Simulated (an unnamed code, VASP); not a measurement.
# Ca4AlTl: VASP beside the unnamed code

```
Ca Al Tl
1.0
     0.00000    4.72517    4.72517
     4.72517    0.00000    4.72517
     4.72517    4.72517    0.00000
Ca Al Tl
4 1 1
Direct
  0.62454 0.12637 0.62454
  0.62454 0.62454 0.12637
  0.62454 0.62454 0.62454
  0.12637 0.62454 0.62454
  0.25000 0.25000 0.25000
  0.00000 0.00000 0.00000
```

Alike in both runs: functional PBE; k mesh 4 × 4 × 4; occupations gaussian, width 0.1 eV; no spin polarisation.

The unnamed code relaxed the structure, and its values are those at the end. VASP's run is a single point on that final structure, the one shown.

|  | VASP | unnamed code |
| --- | --- | --- |
| version | VASP 6.6.1 | unnamed code |
| potentials or method | VASP PAW PBE potentials, release 64 (Ca_sv, Al, Tl_d) | scalar-relativistic, plane waves, PAW |
| plane-wave cutoff (eV) | 520 | 420 |
| valence electrons in the cell | 56 | 56 |

|  | VASP | unnamed code | unnamed code less VASP |
| --- | --- | --- | --- |
| gap on the k mesh at the Fermi level (eV) | none | none | - |
| pressure (GPa) | 0.3 | 0.3 | -0.01 |
| rms of the force components (eV/Å) | 0.010 | 0.010 | +0.0001 |

A gap of «none» marks a metal or a gap that the smearing closes. The functional is the same, so the differences come from potentials, cutoffs and numerics.

Neither program's run includes spin-orbit coupling.

Cost of the runs:

- unnamed code: 22 s of wall time on 1 thread of an Intel Xeon Platinum 8259CL (Skylake/Cascade Lake), started by `dft run input.yaml --threads 1 --pin off --max-ram 2560MiB --backend cpu --events-out ev --progress --plain --runs-dir out`.

Each time is that of a single run on a host shared with other jobs, which can slow it. The unnamed code's time covers its whole relaxation, of 6 steps. The unnamed code was a development build.
